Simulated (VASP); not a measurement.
Crystal: Sr2Ga.

```xyz
3
Lattice="3.8348 0.0000 0.0000 -1.9174 3.3211 0.0000 0.0000 0.0000 5.2127" Properties=species:S:1:pos:R:3 pbc="T T T"
Sr    0.0000    2.2140    1.3032
Sr    1.9174    1.1070    3.9095
Ga    0.0000    0.0000    0.0000
```

The cell was generated, and may not be a known phase.

| Item | Value |
| --- | --- |
| Program | VASP 6.6.1 |
| Task | relaxation of cell and atoms |
| Functional | PBE |
| Potentials or basis | VASP PAW PBE potentials, release 64 (Sr_sv, Ga_d) |
| Cutoff | 600 eV |
| k mesh | 6 × 6 × 4 |
| Occupations | gaussian, width 0.1 eV |
| Spin | no spin polarisation |

At the start: pressure 44.9 GPa; volume 22.13 Å³/atom.

Problem. Where does the relaxation end?

Solution. Over 25 steps the energy falls by 1860.2 meV/atom and the volume is 41.20 Å³/atom (+86.2 %); space group P-3m1 (No. 164, to 0.1 Å) before and after.

Step by step:
| step | energy change (eV) | largest force (eV/Å) | pressure (GPa) | volume (Å³) |
| --- | --- | --- | --- | --- |
| 1 | 0.0000 | 4.9109 | 44.95 | 66.39 |
| 2 | -4.9246 | 1.0140 | -2.03 | 145.47 |
| 3 | -5.1900 | 0.6434 | 1.46 | 115.21 |
| 4 | -5.1974 | 0.7942 | 0.30 | 121.54 |
| 5 | -5.2001 | 0.7625 | 0.54 | 120.00 |
| 6 | -5.2002 | 0.7338 | 0.77 | 118.71 |
| 7 | -5.2593 | 0.6342 | 0.51 | 121.41 |
| 8 | -5.3742 | 0.3716 | -0.23 | 129.74 |
| 9 | -5.3802 | 0.0351 | -1.08 | 147.45 |
| 10 | -5.4085 | 0.1464 | -0.77 | 139.36 |
| 11 | -5.4209 | 0.1490 | 0.41 | 133.11 |
| 12 | -5.4257 | 0.0416 | -0.03 | 135.20 |
| 13 | -5.4276 | 0.0434 | 0.00 | 134.96 |
| 14 | -5.4353 | 0.0485 | 0.07 | 134.22 |
| 15 | -5.4577 | 0.0563 | 0.20 | 132.62 |
| 16 | -5.4994 | 0.0201 | 0.40 | 128.93 |
| 17 | -5.5701 | 0.0969 | 0.77 | 119.86 |
| 18 | -5.5614 | 0.0795 | 0.89 | 118.02 |
| 19 | -5.5694 | 0.0943 | 0.79 | 119.47 |
| 20 | -5.5700 | 0.0885 | 0.75 | 119.52 |
| 21 | -5.5707 | 0.0700 | 0.65 | 119.65 |
| 22 | -5.5715 | 0.0675 | 0.62 | 119.83 |
| 23 | -5.5738 | 0.0599 | 0.54 | 120.37 |
| 24 | -5.5773 | 0.0444 | 0.37 | 121.44 |
| 25 | -5.5805 | 0.0134 | 0.05 | 123.60 |

Final structure:
```
CELL_PARAMETERS angstrom
4.21256 0.00000 0.00000
-2.10628 3.64818 0.00000
0.00000 0.00000 8.04252
ATOMIC_POSITIONS crystal
Sr 0.33333 0.66667 0.27151
Sr 0.66667 0.33333 0.72849
Ga 0.00000 0.00000 0.00000
```

Caveat: the volume moved by over 15 % at a fixed basis, so the end points are rough.

Time and hardware: the PBE cell relaxation behind this (3 atoms in its input) took 21 min of wall time on one MPI rank of virtual AMD Turin. The command was `mpirun -np 1 vasp_std > vasp.out`. The host was shared with other jobs.
